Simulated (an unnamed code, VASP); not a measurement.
PdSeO: VASP beside the unnamed code

```
Pd O Se
1.0
     3.37910    0.00000    0.00000
    -1.68955    2.92639    0.00000
     0.00000    0.00000   29.35268
Pd O Se
1 1 1
Direct
  0.00000 0.00000 0.31164
  0.33333 0.66667 0.34342
  0.66667 0.33333 0.26478
```

Alike in both runs: task single point; functional PBE; k mesh 12 × 12 × 1; occupations fermi-dirac, width 0.02 eV; no spin polarisation.

|  | VASP | unnamed code |
| --- | --- | --- |
| version | VASP 6.6.1 | unnamed code |
| potentials or method | VASP PAW PBE potentials, release 64 (Pd, O, Se) | plane waves, PAW |
| plane-wave cutoff (eV) | 520 | 420 |
| valence electrons in the cell | 22 | 40 |

VASP gave:

| Property | Result |
| --- | --- |
| rms of the force components (eV/Å) | 0.131 |

Estimate the unnamed code's values.

rms of the force components (eV/Å): 0.127.

Atom by atom the forces differ by 0.011 eV/Å (rms over components). With one functional, cell and mesh, what is left measures potentials, basis and numerics. VASP's potentials hold 22 valence electrons a cell and the unnamed code's 40, so a difference there can come from the potentials and not from the codes. The unnamed code's warnings: xc potential rough in thin density.

Run times:

|  | VASP | unnamed code |
| --- | --- | --- |
| wall time | not given | 7.3 s |
| run on | 1 core | 4 threads |
| processor | AMD EPYC 9755 | Arm Neoverse V1 |
| launch command | `mpirun -np 1 vasp_std > vasp.out` | `dft run input.yaml --threads 4 --pin off --max-ram 5529MiB --backend cpu --events-out ev --progress --plain --runs-dir out` |

Each time is that of a single run on a shared host, so it is rough. A time includes anything else that the run computed. The unnamed code was a development build. These times show the scale of the cost.
